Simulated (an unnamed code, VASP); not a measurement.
## One calculation of Al2O3, two programs

Contents of INCAR:

```
SYSTEM = Al2O3
PREC     = Accurate       ! precision mode
ENCUT    = 600            ! plane-wave cutoff, eV
EDIFF    = 1E-6           ! SCF threshold, eV
ISMEAR   = 0              ! smearing method
SIGMA    = 0.02           ! smearing width, eV
LREAL    = .FALSE.        ! projectors in reciprocal space
LASPH    = .TRUE.         ! aspherical terms in the spheres
NELM     = 60             ! most SCF steps
ALGO     = Normal         ! electronic algorithm
ISIF     = 3              ! what is computed and relaxed
LWAVE    = .FALSE.        ! write WAVECAR
LCHARG   = .FALSE.        ! write CHGCAR
GGA      = PE             ! functional
IVDW     = 12             ! dispersion correction
IBRION   = 2              ! ionic algorithm
NSW      = 100            ! ionic steps
EDIFFG   = -0.005         ! ionic threshold
```

Contents of KPOINTS:

```
Automatic mesh
0
G
  9 9 4
  0 0 0
```

POSCAR

```
Al2O3
1.0
    2.8843249483      0.0000000000      0.0000000000
   -1.4421624742      2.4978986780      0.0000000000
    0.0000000000      0.0000000000      9.3367544600
Al O
2 3
Direct
    0.0000000000      0.0000000000      0.1499923300
    0.0000000000      0.0000000000      0.8500076700
    0.3333333300      0.6666666700      0.2223169200
    0.6666666700      0.3333333300      0.0000000000
    0.3333333300      0.6666666700      0.7776830800
```

Input for the unnamed code:

```yaml
crystal:
  lattice:
    - [2.8843249483, 0.0, 0.0]
    - [-1.4421624742, 2.497898678, 0.0]
    - [0.0, 0.0, 9.33675446]
  atoms:
    - { symbol: Al, position: [0.0, 0.0, 0.14999233] }
    - { symbol: Al, position: [0.0, 0.0, 0.85000767] }
    - { symbol: O, position: [0.33333333, 0.66666667, 0.22231692] }
    - { symbol: O, position: [0.66666667, 0.33333333, 0.0] }
    - { symbol: O, position: [0.33333333, 0.66666667, 0.77768308] }
basis:
  ecutwfc: 520.0
kpoints:
  mp_grid: { grid: [9, 9, 4] }
hamiltonian:
  xc: pbe
  dispersion: d3bj
scf:
  occupations: { method: gaussian, width: 0.02 }
output:
  forces: true
  stress: true
  eigenvalues: true
  write_density: true
  write_potential: true
  elf: true
  volumetric_format: npy
relax:
  adjacent_minimum: "off"
  f_tol: 0.005
  max_steps: 80
  cell: { stress_tol: 0.05 }
```

Alike in both runs: task relaxation of cell and atoms; functional PBE; dispersion D3(BJ); k mesh 9 × 9 × 4; occupations gaussian, width 0.02 eV; no spin polarisation.

|  | VASP | unnamed code |
| --- | --- | --- |
| version | VASP 6.6.1 | unnamed code |
| potentials or method | VASP PAW PBE potentials, release 64 (Al, O), cutoff 600 eV | scalar-relativistic, plane waves, PAW |
| valence electrons in the cell | 24 | 24 |

|  | VASP | unnamed code | unnamed code less VASP |
| --- | --- | --- | --- |
| gap on the k mesh at the Fermi level, each at its own relaxed structure (eV) | 4.56 | 4.58 | +0.020 |
| relaxed volume (Å³/atom) | 10.36 | 10.39 | +0.029 |
| relaxed length of the cell vector where the two differ most in proportion (Å) | 7.276 | 7.296 | +0.0202 |

Noted on VASP's run: the volume moved by over 15 %.

Time and hardware:

- unnamed code: 74 s of wall time on 1 thread of an Arm Neoverse V2, started by `dft run input.yaml --threads 1 --pin off --max-ram 2048MiB --backend cpu --events-out ev --progress --plain --runs-dir out`.

Each run was timed once on a shared host, so it is rough. The unnamed code's time covers its whole relaxation, of 12 steps. The unnamed code was a development build.
